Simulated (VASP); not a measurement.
Input of a VASP 6.6.1 run:

File POSCAR:

```
Li
1.0
    0.0000000000      1.9580141544      1.9580141544
    1.9580141544      0.0000000000      1.9580141544
    1.9580141544      1.9580141544      0.0000000000
Li
1
Direct
    0.0000000000      0.0000000000      0.0000000000
```

File INCAR.step1:

```
SYSTEM = Li
PREC = Accurate
ENCUT = 830
ISMEAR = 0
SIGMA = 0.1
LREAL = .False.
LASPH = .True.
NELM = 120
NBANDS = 8
GGA = PE
ALGO = Normal
EDIFF = 1E-5
LWAVE = .True.
LCHARG = .False.
GGA_COMPAT = .False.
```

INCAR.step2

```
SYSTEM = Li
PREC = Accurate
ENCUT = 830
EDIFF = 1E-6
ISMEAR = 0
SIGMA = 0.1
LREAL = .False.
LASPH = .True.
NELM = 120
ALGO = Normal
ISIF = 2
LWAVE = .False.
LCHARG = .False.
METAGGA = R2SCAN
LMIXTAU = .True.
LUSE_VDW = .True.
IVDW_NL = 2
BPARAM = 11.95
CPARAM = 0.0093
NBANDS = 8
ISTART = 1
GGA_COMPAT = .False.
```

File KPOINTS:

```
regular mesh
0
Gamma
  16 16 16
  0 0 0
```

Potentials or basis: VASP PAW PBE potentials, release 64 (Li_sv).

Launch:

```sh
$ cat potpaw_PBE.64/Li_sv/POTCAR > POTCAR
$ cp INCAR.step1 INCAR
$ mpirun -np 1 vasp_std > vasp.out
$ cp INCAR.step2 INCAR
$ mpirun -np 1 vasp_std > vasp.out
```

(1) What does it give for the pressure?

(2) What does it give for the band gap on the k mesh?

Results:

(1) 7.6 GPa.

(2) zero (an odd number of electrons rules out a gap without spin polarisation).

Caveat: the cell stands under pressure; the PAW data sets were made with another functional, which shifts forces and pressure a little.

The VASP run behind this needed 4.2 min of wall time on one MPI rank of Intel Xeon (Emerald Rapids). The host was shared with other jobs, which can slow a run.
